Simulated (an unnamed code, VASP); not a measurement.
# One calculation of Co, two programs

```
Co
1.0
     2.53950    0.00000    0.00000
     0.00000    2.53950    0.00000
     0.00000    0.00000   30.77420
Co
7
Cartesian
  1.2698 1.2698 10.0000
  0.0000 0.0000 11.7957
  1.2698 1.2698 13.5914
  0.0000 0.0000 15.2965
  1.2698 1.2698 17.0044
  0.0000 0.0000 18.7538
  1.2698 1.2698 20.3860
```

Alike in both runs: task single point; functional PBE; k mesh 20 × 20 × 1; occupations gaussian, width 0.1 eV; collinear spin.

```csv
,VASP,unnamed code
version,VASP 6.6.1,unnamed code
potentials or method,"VASP PAW PBE potentials, release 64 (Co)","scalar-relativistic, plane waves, PAW"
plane-wave cutoff (eV),520,420
valence electrons in the cell,63,119
```

|  | VASP | unnamed code | unnamed code less VASP |
| --- | --- | --- | --- |
| gap on the k mesh at the Fermi level (eV) | none | none | - |
| rms of the force components (eV/Å) | 0.200 | 0.200 | -0.0001 |
| net moment per atom (μB) | 1.72 | 1.73 | +0.014 |
| size of the moment on the site where the two differ most (μB) | 1.66 | 1.72 | +0.064 |

Site moments also hang on the region over which each program counts them. Atom by atom the forces differ by 0.010 eV/Å (rms over components). A gap of «none» marks a metal or a gap that the smearing closes. VASP's potentials hold 63 valence electrons a cell and the unnamed code's 119, so a difference there can come from the potentials and not from the codes. The unnamed code's warnings: published levels not confirmed, stability check not made, xc potential rough in thin density.

How long it took:

- unnamed code: 218 s of wall time on 2 threads of an Intel Xeon Platinum 8488C (Sapphire Rapids), started by `dft run input.yaml --threads 2 --pin off --max-ram 4423MiB --backend cpu --events-out ev --progress --plain --runs-dir out`.

Each time is that of a single run on a host shared with other jobs, which can slow it. A time includes anything else that the run computed. The unnamed code was a development build.
